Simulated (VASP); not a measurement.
# CdSe (F-43m) in VASP: band structure with TB-mBJ

Aim: the band structure of CdSe with TB-mBJ.

Everything below comes from runs of VASP 6.6.1. Logs are shortened: lines on timing, memory, paths and dates and some standing lists are left out, and cuts for length are marked.

## (1) The cell of the first run

The structure is cubic, space group F-43m (No. 216). Conventional cell: a = 6.141 Å, b = 6.141 Å, c = 6.141 Å, α = 90.00°, β = 90.00°, γ = 90.00°. Cd (site symmetry -43m) has 4 Se at 2.66 Å within 3.5 Å. Within 3.5 Å of Se (site symmetry -43m) lie 4 Cd at 2.66 Å.

## (2) Band structure, TB-mBJ

POSCAR

```
CdSe
1.0
    0.0000000000      3.0702711986      3.0702711986
    3.0702711986      0.0000000000      3.0702711986
    3.0702711986      3.0702711986      0.0000000000
Cd Se
1 1
Direct
    0.0000000000      0.0000000000      0.0000000000
    0.2500000000      0.2500000000      0.2500000000
```

INCAR.step1

```
SYSTEM = CdSe
  ISMEAR = 0
  SIGMA = 0.03
  LWAVE = .TRUE.
  LCHARG = .FALSE.
  NBANDS = 31
  PREC = Accurate
  LASPH = .TRUE.
  LREAL = .FALSE.
  ALGO = Normal
  EDIFF = 1E-5
  NELM = 120
  GGA_COMPAT = .FALSE.
  ENCUT = 550
  EFERMI = MIDGAP
  GGA = PE
```

INCAR.step2

```
SYSTEM = CdSe
  METAGGA = MBJ
  ISMEAR = 0
  SIGMA = 0.03
  LWAVE = .FALSE.
  LCHARG = .FALSE.
  NBANDS = 31
  PREC = Accurate
  LASPH = .TRUE.
  LREAL = .FALSE.
  ALGO = Normal
  EDIFF = 1E-6
  NELM = 120
  GGA_COMPAT = .FALSE.
  ENCUT = 550
  EFERMI = MIDGAP
  LMIXTAU = .TRUE.
  ISTART = 1
```

KPOINTS

```
Automatic mesh
0
Gamma
  10 10 10
  0 0 0
```

KPOINTS_OPT

```
path GXWKGLUWLK,UX
32
line-mode
reciprocal
 0.0000000000  0.0000000000  0.0000000000  G
 0.5000000000  0.0000000000  0.5000000000  X

 0.5000000000  0.0000000000  0.5000000000  X
 0.5000000000  0.2500000000  0.7500000000  W

 0.5000000000  0.2500000000  0.7500000000  W
 0.3750000000  0.3750000000  0.7500000000  K

 0.3750000000  0.3750000000  0.7500000000  K
 0.0000000000  0.0000000000  0.0000000000  G

 0.0000000000  0.0000000000  0.0000000000  G
 0.5000000000  0.5000000000  0.5000000000  L

 0.5000000000  0.5000000000  0.5000000000  L
 0.6250000000  0.2500000000  0.6250000000  U

 0.6250000000  0.2500000000  0.6250000000  U
 0.5000000000  0.2500000000  0.7500000000  W

 0.5000000000  0.2500000000  0.7500000000  W
 0.5000000000  0.5000000000  0.5000000000  L

 0.5000000000  0.5000000000  0.5000000000  L
 0.3750000000  0.3750000000  0.7500000000  K

 0.6250000000  0.2500000000  0.6250000000  U
 0.5000000000  0.0000000000  0.5000000000  X
```

Potentials or basis: VASP PAW PBE potentials, release 64 (Cd, Se).

Started as:

```sh
cat potpaw_PBE.64/Cd/POTCAR potpaw_PBE.64/Se/POTCAR > POTCAR
cp INCAR.step1 INCAR
mpirun -np 1 vasp_std > vasp.out
cp INCAR.step2 INCAR
mpirun -np 1 vasp_std > vasp.out
```

OUTCAR:

```text
SYSTEM = CdSe
   METAGGA = MBJ
   ISMEAR = 0
   PREC = Accurate
   LASPH = .TRUE.
   LREAL = .FALSE.
   EDIFF = 1E-6
   NELM = 120
   ENCUT = 550
   EFERMI = MIDGAP
   ISTART = 1

 ion  position               nearest neighbor table
   1  0.000  0.000  0.000-   2 2.66   2 2.66   2 2.66   2 2.66
   2  0.250  0.250  0.250-   1 2.66   1 2.66   1 2.66   1 2.66

  LATTYP: Found a face centered cubic cell.
 ALAT       =     6.1405423972

  Lattice vectors:

 A1 = (   0.0000000000,   3.0702711986,   3.0702711986)
 A2 = (   3.0702711986,   0.0000000000,   3.0702711986)
 A3 = (   3.0702711986,   3.0702711986,   0.0000000000)

Analysis of symmetry for initial positions (statically):
=====================================================================
 Subroutine PRICEL returns:
 Original cell was already a primitive cell.

 Routine SETGRP: Setting up the symmetry group for a
 face centered cubic supercell.

 Subroutine GETGRP returns: Found 24 space group operations
 (whereof 24 operations were pure point group operations)
 out of a pool of 48 trial point group operations.

The static configuration has the point symmetry T_d .

Analysis of symmetry for dynamics (positions and initial velocities):
=====================================================================
 Subroutine PRICEL returns:
 Original cell was already a primitive cell.

 Routine SETGRP: Setting up the symmetry group for a
 face centered cubic supercell.

 Subroutine GETGRP returns: Found 24 space group operations
 (whereof 24 operations were pure point group operations)
 out of a pool of 48 trial point group operations.

The dynamic configuration has the point symmetry T_d .

 Subroutine INISYM returns: Found 24 space group operations
 (whereof 24 operations are pure point group operations),
 and found     1 'primitive' translations

----------------------------------------------------------------------------------------

                                     Primitive cell

  volume of cell :      57.8842

  direct lattice vectors                    reciprocal lattice vectors
     0.000000000  3.070271199  3.070271199    -0.162852063  0.162852063  0.162852063
     3.070271199  0.000000000  3.070271199     0.162852063 -0.162852063  0.162852063
     3.070271199  3.070271199  0.000000000     0.162852063  0.162852063 -0.162852063

  length of vectors
     4.342019169  4.342019169  4.342019169     0.282068048  0.282068048  0.282068048

  position of ions in fractional coordinates (direct lattice)
     0.000000000  0.000000000  0.000000000
     0.250000000  0.250000000  0.250000000

  ion indices of the primitive-cell ions
   primitive index   ion index
                 1           1
                 2           2

----------------------------------------------------------------------------------------

 KPOINTS: Automatic mesh

Automatic generation of k-mesh.
 Grid dimensions read from file:
 generate k-points for:   10   10   10

 Generating k-lattice:

  Cartesian coordinates                     Fractional coordinates (reciprocal lattice)
    -0.016285206  0.016285206  0.016285206     0.100000000  0.000000000  0.000000000
     0.016285206 -0.016285206  0.016285206     0.000000000  0.100000000  0.000000000
     0.016285206  0.016285206 -0.016285206     0.000000000  0.000000000  0.100000000

  Length of vectors
     0.028206805  0.028206805  0.028206805

  Shift w.r.t. Gamma in fractional coordinates (k-lattice)
     0.000000000  0.000000000  0.000000000

 Subroutine IBZKPT returns following result:
 ===========================================

 Found     47 irreducible k-points:

 Following reciprocal coordinates:
            Coordinates               Weight
  0.000000  0.000000  0.000000      1.000000
  0.100000  0.000000  0.000000      8.000000
  0.200000  0.000000  0.000000      8.000000
  0.300000  0.000000  0.000000      8.000000
  0.400000  0.000000  0.000000      8.000000
  0.500000  0.000000  0.000000      4.000000
[... 16 lines left out ...]
  0.300000  0.300000  0.000000      6.000000
  0.400000  0.300000  0.000000     24.000000
 [... further k-points ...]
   k-points           NKPTS =     47   k-points in BZ     NKDIM =     47   number of bands    NBANDS=     31
   number of dos      NEDOS =    301   number of ions     NIONS =      2
   total plane-waves  NPLWV =  46656
   dimension x,y,z NGX =    36 NGY =   36 NGZ =   36
   dimension x,y,z NGXF=    72 NGYF=   72 NGZF=   72
   ions per type =               1   1
   NGX,Y,Z   is equivalent  to a cutoff of  13.78, 13.78, 13.78 a.u.
   NGXF,Y,Z  is equivalent  to a cutoff of  27.57, 27.57, 27.57 a.u.
 SYSTEM =  CdSe
   PREC   = accura    normal or accurate (medium, high low for compatibility)
   ISTART =      1    job   : 0-new  1-cont  2-samecut
   ICHARG =      0    charge: 1-file 2-atom 10-const
   ISPIN  =      1    spin polarized calculation?
   LNONCOLLINEAR =      F non collinear calculations
   LSORBIT =      F    spin-orbit coupling
   LASPH  =      T    aspherical Exc in radial PAW
   ENCUT  =  550.0 eV  40.42 Ry    6.36 a.u.   8.30  8.30  8.30*2*pi/ulx,y,z
   NELM   =    120;   NELMIN=  2; NELMDL=  0     # of ELM steps
   EDIFF  = 0.1E-05   stopping-criterion for ELM
   LREAL  =      F    real-space projection
   EDIFFG = 0.1E-04   stopping-criterion for IOM
   NSW    =      0    number of steps for IOM
   IBRION =     -1    ionic relax: 0-MD 1-quasi-New 2-CG
   NFREE  =      0    steps in history (QN), initial steepest desc. (CG)
   ISIF   =      2    stress and relaxation
   ISYM   =      2    0-nonsym 1-usesym 2-fastsym
   POTIM  = 0.5000    time-step for ionic-motion
   TEBEG  =    0.0;   TEEND  =   0.0 temperature during run

   SCALEE = 1.0000    scale energy and forces
   PSTRESS=    0.0 pullay stress
   NELECT =      18.0000    total number of electrons
   NUPDOWN=      -1.0000    fix difference up-down
   EMIN   =  10.00;   EMAX   =-10.00  energy-range for DOS
   EFERMI =   0.00;   METHOD = MIDGAP
   ISMEAR =     0;   SIGMA  =   0.03  broadening in eV -4-tet -1-fermi 0-gaus
   EFERMI_NEDOS =   21; number of points for ismear=-14 and -15
   IALGO  =     38    algorithm
   IMIX   =      4    mixing-type and parameters
     AMIX     =   0.40;   BMIX     =  1.00
     AMIX_MAG =   1.60;   BMIX_MAG =  1.00
  volume/ion in A,a.u.               =      28.94       195.31
  Fermi-wavevector in a.u.,A,eV,Ry     =   1.109121  2.095935 16.737199  1.230149
  Thomas-Fermi vector in A             =   2.245657
   LORBIT       =      0    0 simple, 1 ext, 2 COOP (PROOUT), +10 PAW based schemes
   METAGGA = MBJ    functional components
   LHFCALC =     F    Hartree Fock is set to
   AEXX    =    0.0000 exact exchange contribution

     CMBJ =    1.0000
   IVDW    =     0    specifies the selected vdW correction
   LEPSILON=     F    determine dielectric tensor
   LRPA    =     F    only Hartree local field effects (RPA)

   CSHIFT  =0.1000    complex shift for real part using Kramers Kronig

   OMEGAMAX=  -1.0    maximum frequency
 non-spin polarized calculation
 Gauss-broadening in eV      SIGMA  =   0.03
  energy-cutoff  :      550.00
  volume of cell :       57.88
 maximum number of plane-waves:      1719
 NGX is ok and might be reduce to    36

 number of electron      17.9999997 magnetization

 Free energy of the ion-electron system (eV)
  ---------------------------------------------------
  ext. energy  EPLUGINS =         0.00000000
  ---------------------------------------------------
  free energy    TOTEN  =       394.02492664 eV

  energy without entropy =      394.02492664  energy(sigma->0) =      394.02492664

 E-fermi :   1.8978     XC(G=0):  -7.5714

 val. band max:        0.9526538829   @ k =   0.0000   0.0000   0.0000
 cond. band min:       2.8429306840   @ k =   0.0000   0.0000   0.0000
 fundamental gap:      1.8902768011
 Fermi energy:         1.8977922835

 k-point     1 :       0.0000    0.0000    0.0000
  band No.  band energies     occupation
      1     -11.1947      2.00000
      2      -6.8147      2.00000
      3      -6.8147      2.00000
      4      -6.8147      2.00000
      5      -6.4544      2.00000
      6      -6.4544      2.00000
[... 13 lines left out ...]
     20      16.6856      0.00000
     21      24.5785      0.00000

 k-point     2 :       0.1000    0.0000    0.0000
  band No.  band energies     occupation
      1     -11.1664      2.00000
      2      -6.8049      2.00000
      3      -6.8049      2.00000
      4      -6.7809      2.00000
      5      -6.4549      2.00000
      6      -6.4549      2.00000
[... 13 lines left out ...]
     20      17.4931      0.00000
     21      22.6860      0.00000

 k-point     3 :       0.2000    0.0000    0.0000
  band No.  band energies     occupation
      1     -11.0921      2.00000
      2      -6.7803      2.00000
      3      -6.7803      2.00000
      4      -6.6751      2.00000
      5      -6.4543      2.00000
      6      -6.4543      2.00000
[... 13 lines left out ...]
     20      19.1490      0.00000
     21      20.2598      0.00000

 k-point     4 :       0.3000    0.0000    0.0000
  band No.  band energies     occupation
      1     -11.0002      2.00000
      2      -6.7530      2.00000
      3      -6.7530      2.00000
      4      -6.4970      2.00000
      5      -6.4495      2.00000
      6      -6.4495      2.00000
[... 13 lines left out ...]
     20      17.9155      0.00000
     21      18.6146      0.00000

 k-point     5 :       0.4000    0.0000    0.0000
  band No.  band energies     occupation
      1     -10.9261      2.00000
      2      -6.7341      2.00000
      3      -6.7341      2.00000
      4      -6.4417      2.00000
      5      -6.4417      2.00000
      6      -6.2918      2.00000
[... 13 lines left out ...]
     20      19.0785      0.00000
     21      20.1711      0.00000
[... 382 lines left out ...]
     20      18.5683      0.00000
     21      20.1189      0.00000

 k-point    22 :      -0.2000    0.2000    0.0000
  band No.  band energies     occupation
      1     -10.9692      2.00000
      2      -6.7399      2.00000
      3      -6.7213      2.00000
      4      -6.4957      2.00000
      5      -6.4651      2.00000
      6      -6.4021      2.00000
[... 13 lines left out ...]
     20      19.4204      0.00000
     21      19.4683      0.00000

 k-point    23 :       0.3000    0.3000    0.0000
  band No.  band energies     occupation
      1     -10.9376      2.00000
      2      -6.6742      2.00000
      3      -6.6742      2.00000
      4      -6.5901      2.00000
      5      -6.4218      2.00000
      6      -6.4038      2.00000
[... 13 lines left out ...]
     20      17.7253      0.00000
     21      17.7253      0.00000

 k-point    24 :       0.4000    0.3000    0.0000
  band No.  band energies     occupation
      1     -10.8801      2.00000
      2      -6.6579      2.00000
      3      -6.6460      2.00000
      4      -6.5605      2.00000
      5      -6.4170      2.00000
      6      -6.2893      2.00000
[... 13 lines left out ...]
     20      17.9073      0.00000
     21      18.5612      0.00000

 [... further k-points ...]

 [bands above 21 left out]

------------------------ aborting loop because EDIFF is reached ----------------------------------------

  FORCE on cell =-STRESS in cart. coord.  units (eV):
  Direction    XX          YY          ZZ          XY          YZ          ZX
  --------------------------------------------------------------------------------------
  -------------------------------------------------------------------------------------
  Total      -29.6512841    -29.6512841    -29.6512841     -0.0000000     -0.0000000     -0.0000000
  in kB     -820.7178454   -820.7178454   -820.7178454     -0.0000000     -0.0000000     -0.0000000
  external PRESSURE =    -820.7178454 kB  Pullay stress =       0.0000000 kB

 VOLUME and BASIS-vectors are now :
 -----------------------------------------------------------------------------
  energy-cutoff  :      550.00
  volume of cell :       57.88
      direct lattice vectors                 reciprocal lattice vectors
     0.000000000  3.070271199  3.070271199    -0.162852063  0.162852063  0.162852063
     3.070271199  0.000000000  3.070271199     0.162852063 -0.162852063  0.162852063
     3.070271199  3.070271199  0.000000000     0.162852063  0.162852063 -0.162852063

 POSITION                                       TOTAL-FORCE (eV/Angst)
 -----------------------------------------------------------------------------------
      0.00000      0.00000      0.00000        -0.000000     -0.000000     -0.000000
      1.53514      1.53514      1.53514         0.000000      0.000000      0.000000
 -----------------------------------------------------------------------------------
    total drift:                                0.000000      0.000000      0.000000

  FREE ENERGIE OF THE ION-ELECTRON SYSTEM (eV)
  ---------------------------------------------------
  free  energy   TOTEN  =       394.0249266374 eV

  energy  without entropy=      394.0249266374  energy(sigma->0) =      394.02492664

    CMBJ =    1.2792
```

It took 10 min on 1 thread of AMD EPYC 7R13 (Zen 3), shared host; peak memory 0.27 GiB.

Results:

- Band gap on the k mesh: 1.89 eV
- Band gap along the path: 1.89 eV

Levels at the corners of the path, in eV from the valence-band top:
```csv
point,band 7,band 8,band 9,band 10,band 11,band 12
Γ,0.00,0.00,0.00,1.89,6.77,6.77
X,-3.47,-1.57,-1.57,4.20,4.59,9.99
X,-3.47,-1.57,-1.57,4.20,4.59,9.99
W,-3.36,-1.90,-1.82,5.71,6.01,7.45
W,-3.36,-1.90,-1.82,5.71,6.01,7.45
K,-3.39,-2.12,-1.28,4.66,5.91,9.03
K,-3.39,-2.12,-1.28,4.66,5.91,9.03
Γ,0.00,0.00,0.00,1.89,6.77,6.77
Γ,0.00,0.00,0.00,1.89,6.77,6.77
L,-3.73,-0.63,-0.63,3.47,7.17,7.17
L,-3.73,-0.63,-0.63,3.47,7.17,7.17
U,-3.39,-2.12,-1.28,4.66,5.91,9.03
U,-3.39,-2.12,-1.28,4.66,5.91,9.03
W,-3.36,-1.90,-1.82,5.71,6.01,7.45
W,-3.36,-1.90,-1.82,5.71,6.01,7.45
L,-3.73,-0.63,-0.63,3.47,7.17,7.17
L,-3.73,-0.63,-0.63,3.47,7.17,7.17
K,-3.39,-2.12,-1.28,4.66,5.91,9.03
U,-3.39,-2.12,-1.28,4.66,5.91,9.03
X,-3.47,-1.57,-1.57,4.20,4.59,9.99
```
